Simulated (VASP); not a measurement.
# ZrBeAs (P1) in VASP: a series of runs

The runs below take ZrBeAs through single point, with LDA.

Program: VASP 6.6.1. These are calculated values, not measurements. Logs are shortened: lines on timing, memory, paths and dates and some standing lists are left out, and cuts for length are marked.

## 1. The cell of the first run

The typed cell holds 6 atoms: a = 4.018 Å, b = 3.964 Å, c = 6.723 Å, α = 90.71°, β = 88.95°, γ = 90.73°.

## 2. Single point, LDA

INCAR

```
SYSTEM = ZrBeAs
PREC     = Accurate       ! precision mode
ENCUT    = 520            ! plane-wave cutoff, eV
EDIFF    = 1E-6           ! SCF threshold, eV
ISMEAR   = 1              ! smearing method
SIGMA    = 0.15           ! smearing width, eV
LREAL    = .False.        ! projectors in reciprocal space
LASPH    = .True.         ! aspherical terms in the spheres
NELM     = 100            ! most SCF steps
ALGO     = Normal         ! electronic algorithm
ISIF     = 2              ! what is computed and relaxed
LWAVE    = .False.        ! write WAVECAR
LCHARG   = .False.        ! write CHGCAR
GGA      = CA             ! functional
NBANDS   = 28             ! bands
```

KPOINTS

```
Automatic mesh
0
Gamma
  4 4 2
  0 0 0
```

POSCAR

```
ZrBeAs
1.0
    4.0173558700     -0.0252608800      0.0370478200
   -0.0252608800      3.9641465600     -0.0247767200
    0.0614561300     -0.0411012700      6.7222933900
As Zr Be
2 2 2
Direct
    0.0059794956      0.4768076908      0.7864117046
    0.5293527380      1.0193721871      0.2239306211
    0.9846425234      0.5110467945      0.3760092066
    0.4975122705      0.9714301011      0.6395348815
    0.0404921281     -0.0615682673     -0.0418600600
    0.4702898179      0.6504591425     -0.0610580266
```

Potentials or basis: VASP PAW LDA potentials, release 64 (As, Zr_sv, Be).

Run with:

```sh
$ cat potpaw_LDA.64/As/POTCAR potpaw_LDA.64/Zr_sv/POTCAR potpaw_LDA.64/Be/POTCAR > POTCAR
$ mpirun -np 1 vasp_std > vasp.out
```

OUTCAR:

```text
SYSTEM = ZrBeAs
   PREC = Accurate
   ENCUT = 520
   EDIFF = 1E-6
   ISMEAR = 1
   LREAL = .False.
   LASPH = .True.
   NELM = 100
   ISIF = 2
   GGA = CA

 ion  position               nearest neighbor table
   1  0.006  0.477  0.786-   5 2.16   6 2.24   5 2.45   6 2.47   3 2.77   4 2.93   4 2.98   4 3.01
                             4 3.04
   2  0.529  0.019  0.224-   6 2.41   4 2.80   3 2.85   3 2.94   3 3.10   3 3.12
   3  0.985  0.511  0.376-   1 2.77   2 2.85   2 2.94   2 3.10   2 3.12   4 3.19   4 3.27   4 3.38
                             4 3.51
   4  0.498  0.971  0.640-   6 2.39   5 2.80   2 2.80   1 2.93   1 2.98   1 3.01   1 3.04   5 3.09
                             3 3.19   3 3.27   3 3.38   3 3.51
   5  0.040  0.938  0.958-   6 2.08   1 2.16   1 2.45   4 2.80   4 3.09
   6  0.470  0.650  0.939-   5 2.08   1 2.24   4 2.39   2 2.41   1 2.47

  LATTYP: Found a triclinic cell.
 ALAT       =     4.0176061080
 B/A-ratio  =     1.3959033561
 C/A-ratio  =     1.6733098684
 COS(alpha) =     0.0044012163
 COS(beta)  =     0.0184002652
 COS(gamma) =     0.7073928811

  Lattice vectors:

 A1 = (   4.0173558700,  -0.0252608800,   0.0370478200)
 A2 = (   3.9920949900,   3.9388856800,   0.0122711000)
 A3 = (   0.0614561300,  -0.0411012700,   6.7222933900)

Analysis of symmetry for initial positions (statically):
=====================================================================
 Subroutine PRICEL returns:
 Original cell was already a primitive cell.

 Routine SETGRP: Setting up the symmetry group for a
 triclinic supercell.

 Subroutine GETGRP returns: Found  1 space group operations
 (whereof  1 operations were pure point group operations)
 out of a pool of  2 trial point group operations.

The static configuration has the point symmetry C_1 .

Analysis of symmetry for dynamics (positions and initial velocities):
=====================================================================
 Subroutine PRICEL returns:
 Original cell was already a primitive cell.

 Routine SETGRP: Setting up the symmetry group for a
 triclinic supercell.

 Subroutine GETGRP returns: Found  1 space group operations
 (whereof  1 operations were pure point group operations)
 out of a pool of  2 trial point group operations.

The dynamic configuration has the point symmetry C_1 .

 Subroutine INISYM returns: Found  1 space group operations
 (whereof  1 operations are pure point group operations),
 and found     1 'primitive' translations

----------------------------------------------------------------------------------------

                                     Primitive cell

  volume of cell :     107.0378

  direct lattice vectors                    reciprocal lattice vectors
     4.017355870 -0.025260880  0.037047820     0.248950731  0.001572233 -0.002266329
    -0.025260880  3.964146560 -0.024776720     0.001572233  0.252280677  0.001528114
     0.061456130 -0.041101270  6.722293390    -0.001366219  0.000921180  0.148776878

  length of vectors
     4.017606108  3.964304472  6.722699948     0.248966010  0.252290204  0.148786003

  position of ions in fractional coordinates (direct lattice)
     0.005979496  0.476807691  0.786411705
     0.529352738  0.019372187  0.223930621
     0.984642523  0.511046794  0.376009207
     0.497512271  0.971430101  0.639534881
     0.040492128  0.938431733  0.958139940
     0.470289818  0.650459142  0.938941973

  ion indices of the primitive-cell ions
   primitive index   ion index
                 1           1
                 2           2
                 3           3
                 4           4
                 5           5
                 6           6

----------------------------------------------------------------------------------------

 KPOINTS: Automatic mesh

Automatic generation of k-mesh.
 Grid dimensions read from file:
 generate k-points for:    4    4    2

 Generating k-lattice:

  Cartesian coordinates                     Fractional coordinates (reciprocal lattice)
     0.062237683  0.000393058 -0.000566582     0.250000000  0.000000000  0.000000000
     0.000393058  0.063070169  0.000382029    -0.000000000  0.250000000  0.000000000
    -0.000683110  0.000460590  0.074388439    -0.000000000  0.000000000  0.500000000

  Length of vectors
     0.062241503  0.063072551  0.074393001

  Shift w.r.t. Gamma in fractional coordinates (k-lattice)
     0.000000000  0.000000000  0.000000000

 Subroutine IBZKPT returns following result:
 ===========================================

 Found     20 irreducible k-points:

 Following reciprocal coordinates:
            Coordinates               Weight
  0.000000  0.000000  0.000000      1.000000
  0.250000  0.000000 -0.000000      2.000000
  0.500000  0.000000 -0.000000      1.000000
  0.000000  0.250000  0.000000      2.000000
  0.250000  0.250000 -0.000000      2.000000
  0.500000  0.250000 -0.000000      2.000000
[... 12 lines left out ...]
  0.250000  0.500000  0.500000      2.000000
  0.500000  0.500000  0.500000      1.000000
   k-points           NKPTS =     20   k-points in BZ     NKDIM =     20   number of bands    NBANDS=     28
   number of dos      NEDOS =    301   number of ions     NIONS =      6
   total plane-waves  NPLWV =  45000
   dimension x,y,z NGX =    30 NGY =   30 NGZ =   50
   dimension x,y,z NGXF=    60 NGYF=   60 NGZF=  100
   ions per type =               2   2   2
   NGX,Y,Z   is equivalent  to a cutoff of  12.41, 12.58, 12.36 a.u.
   NGXF,Y,Z  is equivalent  to a cutoff of  24.83, 25.16, 24.73 a.u.
 SYSTEM =  ZrBeAs
   PREC   = accura    normal or accurate (medium, high low for compatibility)
   ISTART =      0    job   : 0-new  1-cont  2-samecut
   ICHARG =      2    charge: 1-file 2-atom 10-const
   ISPIN  =      1    spin polarized calculation?
   LNONCOLLINEAR =      F non collinear calculations
   LSORBIT =      F    spin-orbit coupling
   LASPH  =      T    aspherical Exc in radial PAW
   ENCUT  =  520.0 eV  38.22 Ry    6.18 a.u.   7.47  7.37 12.50*2*pi/ulx,y,z
   NELM   =    100;   NELMIN=  2; NELMDL= -5     # of ELM steps
   EDIFF  = 0.1E-05   stopping-criterion for ELM
   LREAL  =      F    real-space projection
   EDIFFG = 0.1E-04   stopping-criterion for IOM
   NSW    =      0    number of steps for IOM
   IBRION =     -1    ionic relax: 0-MD 1-quasi-New 2-CG
   NFREE  =      0    steps in history (QN), initial steepest desc. (CG)
   ISIF   =      2    stress and relaxation
   ISYM   =      2    0-nonsym 1-usesym 2-fastsym
   POTIM  = 0.5000    time-step for ionic-motion
   TEBEG  =    0.0;   TEEND  =   0.0 temperature during run
   PSTRESS=    0.0 pullay stress
   NELECT =      38.0000    total number of electrons
   NUPDOWN=      -1.0000    fix difference up-down
   EMIN   =  10.00;   EMAX   =-10.00  energy-range for DOS
   EFERMI =   0.00;   METHOD = LEGACY
   ISMEAR =     1;   SIGMA  =   0.15  broadening in eV -4-tet -1-fermi 0-gaus
   EFERMI_NEDOS =   21; number of points for ismear=-14 and -15
   IALGO  =     38    algorithm
   IMIX   =      4    mixing-type and parameters
     AMIX     =   0.40;   BMIX     =  1.00
     AMIX_MAG =   1.60;   BMIX_MAG =  1.00
  volume/ion in A,a.u.               =      17.84       120.39
  Fermi-wavevector in a.u.,A,eV,Ry     =   1.159196  2.190563 18.282638  1.343736
  Thomas-Fermi vector in A             =   2.295791
   LORBIT       =      0    0 simple, 1 ext, 2 COOP (PROOUT), +10 PAW based schemes
   GGA     = CA    functional components
   LHFCALC =     F    Hartree Fock is set to
   AEXX    =    0.0000 exact exchange contribution
   IVDW    =     0    specifies the selected vdW correction
   LEPSILON=     F    determine dielectric tensor
   LRPA    =     F    only Hartree local field effects (RPA)
 non-spin polarized calculation
 Methfessel and Paxton  Order N= 1 SIGMA  =   0.15
  energy-cutoff  :      520.00
  volume of cell :      107.04
 maximum number of plane-waves:      2915
 NGX is ok and might be reduce to    30
   NGX = 15   NGY = 15   NGZ = 25

 number of electron      37.9999998 magnetization

 Free energy of the ion-electron system (eV)
  ---------------------------------------------------
  ext. energy  EPLUGINS =         0.00000000
  ---------------------------------------------------
  free energy    TOTEN  =       -38.70433871 eV

  energy without entropy =      -38.70133157  energy(sigma->0) =      -38.70333633

 E-fermi :   7.4282     XC(G=0): -10.6767

 val. band max:        7.4264215647   @ k =  -0.0000   0.0000   0.5000
 cond. band min:       7.4758801485   @ k =   0.2500   0.5000   0.5000
 fundamental gap:      0.0494585838
 Fermi energy:         7.4281620768

 k-point     1 :       0.0000    0.0000    0.0000
  band No.  band energies     occupation
      1     -41.8265      2.00000
      2     -41.4237      2.00000
      3     -20.0265      2.00000
      4     -20.0175      2.00000
      5     -19.9844      2.00000
      6     -19.6431      2.00000
[... 20 lines left out ...]
     27      10.3891     -0.00000
     28      10.7137      0.00000

 k-point     2 :       0.2500    0.0000   -0.0000
  band No.  band energies     occupation
      1     -41.8240      2.00000
      2     -41.4236      2.00000
      3     -20.0639      2.00000
      4     -20.0153      2.00000
      5     -19.9897      2.00000
      6     -19.6574      2.00000
[... 20 lines left out ...]
     27      10.2355     -0.00000
     28      10.7550      0.00000

 k-point     3 :       0.5000    0.0000   -0.0000
  band No.  band energies     occupation
      1     -41.8215      2.00000
      2     -41.4235      2.00000
      3     -20.0938      2.00000
      4     -20.0371      2.00000
      5     -19.9792      2.00000
      6     -19.6643      2.00000
[... 492 lines left out ...]
      3     -20.0951      2.00000
      4     -20.0593      2.00000
      5     -19.9863      2.00000
      6     -19.6729      2.00000
[... 20 lines left out ...]
     27      10.8308      0.00000
     28      11.3747      0.00000

 k-point    20 :       0.5000    0.5000    0.5000
  band No.  band energies     occupation
      1     -41.8184      2.00000
      2     -41.4203      2.00000
      3     -20.1026      2.00000
      4     -20.0982      2.00000
      5     -19.9669      2.00000
      6     -19.6750      2.00000
[... 20 lines left out ...]
     27      11.0298      0.00000
     28      11.1532      0.00000

------------------------ aborting loop because EDIFF is reached ----------------------------------------

  FORCE on cell =-STRESS in cart. coord.  units (eV):
  Direction    XX          YY          ZZ          XY          YZ          ZX
  --------------------------------------------------------------------------------------
  -------------------------------------------------------------------------------------
  Total      -11.9933679     -8.7480700     -2.9200974     -0.2642625     -0.6449778     -0.3048857
  in kB     -179.5207171   -130.9440194    -43.7089886     -3.9555692     -9.6542425     -4.5636305
  external PRESSURE =    -118.0579083 kB  Pullay stress =       0.0000000 kB

 VOLUME and BASIS-vectors are now :
 -----------------------------------------------------------------------------
  energy-cutoff  :      520.00
  volume of cell :      107.04
      direct lattice vectors                 reciprocal lattice vectors
     4.017355870 -0.025260880  0.037047820     0.248950731  0.001572233 -0.002266329
    -0.025260880  3.964146560 -0.024776720     0.001572233  0.252280677  0.001528114
     0.061456130 -0.041101270  6.722293390    -0.001366219  0.000921180  0.148776878

 POSITION                                       TOTAL-FORCE (eV/Angst)
 -----------------------------------------------------------------------------------
      0.06031      1.85766      5.27490        -0.689246     -0.958558     -1.098092
      2.13987      0.05422      1.52446        -0.552340     -0.552788      0.004927
      3.96586      1.98554      2.55146         0.429048      0.203654     -1.177557
      2.01345      3.81204      4.29350         0.518174      0.797378     -0.424009
      0.19785      3.67968      6.41915        -0.585388      1.046877      0.864740
      1.93059      2.52804      6.31315         0.879751     -0.536563      1.829992
 -----------------------------------------------------------------------------------
    total drift:                                0.000027      0.000260     -0.000265

  FREE ENERGIE OF THE ION-ELECTRON SYSTEM (eV)
  ---------------------------------------------------
  free  energy   TOTEN  =       -38.7043387079 eV

  energy  without entropy=      -38.7013315702  energy(sigma->0) =      -38.70333633
```

Run time: 35 s. Hardware: 1 thread of Intel Xeon Platinum 8488C (Sapphire Rapids), shared host; peak memory 0.2 GiB.

Results:

```yaml
Free_energy: -38.7043 eV
Pressure: -11.8 GPa
Largest_force: 2.100 eV/Å
Band_gap_on_the_k_mesh: zero (bands 19 and 20 overlap by 0.64 eV)
```

Forces on the atoms (eV/Å):
```
As  -0.689 -0.959 -1.098
As  -0.552 -0.553  0.005
Zr   0.429  0.204 -1.178
Zr   0.518  0.797 -0.424
Be  -0.585  1.047  0.865
Be   0.880 -0.537  1.830
```

Stress tensor (GPa, compression positive):
```
-17.95  -0.40  -0.46
 -0.40 -13.09  -0.97
 -0.46  -0.97  -4.37
```

Caveat: the k points lie up to 0.47 Å⁻¹ apart, too coarse for converged energies and pressures of a metal; forces of over 1 eV/Å act on the atoms, so gaps and moduli don't describe the material at rest.

## 3. Single point, LDA

INCAR is that of step 2.

KPOINTS

```
regular mesh
0
Gamma
  4 4 2
  0 0 0
```

POSCAR

```
ZrBeAs
1.0
    4.0173558700     -0.0252608800      0.0370478200
   -0.0252608800      3.9641465600     -0.0247767200
    0.0614561300     -0.0411012700      6.7222933900
As Zr Be
2 2 2
Direct
   -0.0368625825      0.4326245109      0.7847482085
    0.5552775909      1.0616982029      0.2144089065
    1.0436644397      0.5578075360      0.3788433502
    0.4849045211      0.9722153494      0.6488854918
   -0.0355381266     -0.0653575589     -0.0007108788
    0.5203504616      0.6586845247     -0.0114720979
```

Potentials or basis: VASP PAW LDA potentials, release 64 (As, Zr_sv, Be).

Run with:

```sh
$ cat potpaw_LDA.64/As/POTCAR potpaw_LDA.64/Zr_sv/POTCAR potpaw_LDA.64/Be/POTCAR > POTCAR
$ mpirun -np 1 vasp_std > vasp.out
```

Run time: 36 s. Hardware: 1 thread of Intel Xeon Platinum 8488C (Sapphire Rapids), shared host; peak memory 0.2 GiB.

It converged, with:

```
Free energy            : -38.9746 eV
Pressure               : -13.3 GPa
Largest force          : 1.670 eV/Å
Band gap on the k mesh : zero (bands 19 and 20 overlap by 0.82 eV)
```

Forces in eV/Å, atoms in the order of the input:
```
As   0.351  0.607 -0.270
As  -0.496  0.182  1.584
Zr   0.043 -0.237 -0.997
Zr  -0.060  0.013  0.037
Be   0.998  0.166 -0.711
Be  -0.835 -0.731  0.357
```

Stress tensor (GPa, compression positive):
```
-16.33   3.30   1.55
  3.30 -15.37   2.68
  1.55   2.68  -8.09
```

Levels at points of the mesh, in eV from the Fermi level:
```csv
k point,band 16,band 17,band 18,band 19,band 20,band 21,band 22,band 23
"(0.00, 0.00, 0.00)",-2.10,-1.73,-0.79,-0.59,-0.10,0.18,0.55,0.94
"(0.50, 0.00, 0.00)",-2.49,-0.84,-0.61,-0.34,0.21,0.55,0.78,1.59
"(0.00, 0.50, 0.00)",-2.90,-1.08,-0.81,-0.33,0.03,0.62,0.95,1.64
"(0.50, 0.50, 0.00)",-3.42,-1.21,-1.02,-0.84,-0.36,1.74,1.81,2.34
"(0.00, 0.00, 0.50)",-1.86,-1.56,-0.77,-0.30,0.15,0.66,0.90,1.27
"(0.50, 0.00, 0.50)",-2.57,-1.57,-0.68,0.43,0.67,1.02,1.08,1.61
"(0.00, 0.50, 0.50)",-2.87,-1.38,-0.98,-0.29,0.72,0.96,1.20,1.45
"(0.50, 0.50, 0.50)",-3.78,-1.05,-0.98,0.46,1.02,1.82,2.03,2.18
```

Caveat: the k points lie up to 0.47 Å⁻¹ apart, too coarse for converged energies and pressures of a metal; forces of over 1 eV/Å act on the atoms, so gaps and moduli don't describe the material at rest.

(Continued in part 2 of 2.)
